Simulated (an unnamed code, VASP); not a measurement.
Two plane-wave programs on Si4N5

```
CELL_PARAMETERS angstrom
2.82940 0.00000 0.00000
-1.41470 2.45033 0.00000
0.00000 0.00000 12.21914
ATOMIC_POSITIONS crystal
Si 0.33333 0.66667 0.23398
Si 0.33333 0.66667 0.76602
Si 0.00000 0.00000 0.50000
Si 0.00000 0.00000 0.00000
N 0.66667 0.33333 0.30346
N 0.66667 0.33333 0.90313
N 0.66667 0.33333 0.69654
N 0.66667 0.33333 0.09687
N 0.33333 0.66667 0.50000
```

Change from the starting cell: species swapped into the Mn5Sb4 type (P-6m2, No. 187).

Alike in both runs: task relaxation of cell and atoms; functional PBE; k mesh 18 × 18 × 4; occupations gaussian, width 0.1 eV; no spin polarisation.

|  | VASP | unnamed code |
| --- | --- | --- |
| version | VASP 6.6.1 | unnamed code |
| potentials or method | VASP PAW PBE potentials, release 64 (Si, N) | scalar-relativistic, plane waves, PAW |
| plane-wave cutoff (eV) | 600 | 420 |
| valence electrons in the cell | 41 | 41 |

The unnamed code gave:

| Property | Result |
| --- | --- |
| gap on the k mesh at the Fermi level, each at its own relaxed structure (eV) | none |
| relaxed volume (Å³/atom) | 9.41 |
| relaxed length of the cell vector where the two differ most in proportion (Å) | 2.830 |

Task: Which values does VASP return?

Result: gap on the k mesh at the Fermi level, each at its own relaxed structure (eV): none; relaxed volume (Å³/atom): 9.40; relaxed length of the cell vector where the two differ most in proportion (Å): 2.830.

A gap of «none» marks a metal or a gap that the smearing closes.

Cost of the runs:

- unnamed code: 239 s of wall time on 1 thread of an Intel Xeon Platinum 8488C (Sapphire Rapids), started by `dft run input.yaml --threads 1 --pin off --max-ram 2560MiB --backend cpu --events-out ev --progress --plain --runs-dir out`.

Each run was timed once on a shared host, so it is rough. The unnamed code's time covers its whole relaxation, of 6 steps. The unnamed code was a development build. These times show the scale of the cost.
